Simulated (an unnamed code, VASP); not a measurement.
Two plane-wave programs on Cu

```
CELL_PARAMETERS angstrom
1.21846 -3.97638 0.00000
1.21846 3.97638 0.00000
0.00000 0.00000 2.47550
ATOMIC_POSITIONS crystal
Cu 0.86613 0.13387 0.75000
Cu 0.13387 0.86613 0.25000
```

Alike in both runs: task relaxation of cell and atoms; functional revPBE; dispersion D3(BJ); k mesh 11 × 11 × 11; occupations fermi-dirac, width 0.05 eV; no spin polarisation.

|  | VASP | unnamed code |
| --- | --- | --- |
| version | VASP 6.6.1 | unnamed code |
| potentials or method | VASP PAW PBE potentials, release 64 (Cu) | unnamed-code PAW |
| plane-wave cutoff (eV) | 600 | 420 |
| valence electrons in the cell | 22 | 38 |

```csv
,VASP,unnamed code,unnamed code less VASP
"gap on the k mesh at the Fermi level, each at its own relaxed structure (eV)",none,none,-
relaxed volume (Å³/atom),11.62,11.57,-0.059
relaxed length of the cell vector where the two differ most in proportion (Å),2.459,2.454,-0.0046
```

VASP's potentials were made for PBE, not for revPBE. A gap of «none» marks a metal or a gap that the smearing closes. VASP's potentials hold 22 valence electrons a cell and the unnamed code's 38, so a difference there can come from the potentials and not from the codes.

Noted on the unnamed code's run: the plane-wave basis is chosen anew once the cell has moved, so the energies of steps on either side of that aren't comparable.

Run times:

- unnamed code: 63 s of wall time on 2 threads of an Intel Xeon at 2.5 GHz (Skylake/Cascade Lake), started by `dft run input.yaml --threads 2 --pin off --max-ram 5632MiB --backend cpu --events-out ev --progress --plain --runs-dir out`.

Each run was timed once on a host shared with other jobs, which can slow it. The unnamed code's time covers its whole relaxation, of 7 steps. The unnamed code was a development build.
